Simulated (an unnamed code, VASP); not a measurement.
# One calculation of Li3Pb, two programs

The input INCAR:

```
PREC     = Accurate       # precision mode
ENCUT    = 600            # plane-wave cutoff, eV
EDIFF    = 1E-6           # SCF threshold, eV
ISMEAR   = -1             # smearing method
SIGMA    = 0.1            # smearing width, eV
LREAL    = False          # projectors in reciprocal space
LASPH    = True           # aspherical terms in the spheres
NELM     = 80             # most SCF steps
ALGO     = Normal         # electronic algorithm
ISIF     = 3              # what is computed and relaxed
LWAVE    = False          # write WAVECAR
LCHARG   = False          # write CHGCAR
GGA      = PS             # functional
IBRION   = 2              # ionic algorithm
NSW      = 80             # ionic steps
EDIFFG   = -0.01          # ionic threshold
```

KPOINTS

```
Automatic mesh
0
Gamma
  7 7 7
```

The input POSCAR:

```
Li3Pb
1.0
    0.0000000000      3.3435000000      3.3435000000
    3.3435000000      0.0000000000      3.3435000000
    3.3435000000      3.3435000000      0.0000000000
Li Pb
3 1
Direct
    0.5000000000      0.5000000000      0.5000000000
    0.2500000000      0.2500000000      0.2500000000
    0.7500000000      0.7500000000      0.7500000000
    0.0000000000      0.0000000000      0.0000000000
```

Input for the unnamed code:

```yaml
crystal:
  lattice:
    - [0.0, 3.3435, 3.3435]
    - [3.3435, 0.0, 3.3435]
    - [3.3435, 3.3435, 0.0]
  atoms:
    - { symbol: Li, position: [0.5, 0.5, 0.5] }
    - { symbol: Li, position: [0.25, 0.25, 0.25] }
    - { symbol: Li, position: [0.75, 0.75, 0.75] }
    - { symbol: Pb, position: [0.0, 0.0, 0.0] }
basis:
  ecutwfc: 650.0
kpoints:
  mp_grid:
    grid: [7, 7, 7]
hamiltonian:
  xc: pbesol
  dispersion: none
scf:
  convergence:
    dr2_threshold: 1.0e-07
  occupations:
    method: fermi_dirac
    width: 0.1
relax:
  f_tol: 0.01
  cell: {}
```

Alike in both runs: task relaxation of cell and atoms; functional PBEsol; k mesh 7 × 7 × 7; occupations fermi-dirac, width 0.1 eV; no spin polarisation.

|  | VASP | unnamed code |
| --- | --- | --- |
| version | VASP 6.6.1 | unnamed code |
| potentials or method | VASP PAW PBE potentials, release 64 (Li_sv, Pb_d), cutoff 600 eV | plane waves, PAW |
| valence electrons in the cell | 23 | 23 |

The unnamed code gave:

- relaxed volume (Å³/atom): 18.13
- relaxed length of the cell vector where the two differ most in proportion (Å): 4.681

Problem. Which values does VASP return?

Solution. Relaxed volume (Å³/atom): 18.10; relaxed length of the cell vector where the two differ most in proportion (Å): 4.678.

VASP's potentials were made for PBE, not for PBEsol. The unnamed code's warnings: stress scf threshold loose.

Spin-orbit coupling is off throughout. Noted on VASP's run: the cutoff is under 1.25 times that of the potentials, so the pressure is a little rough.
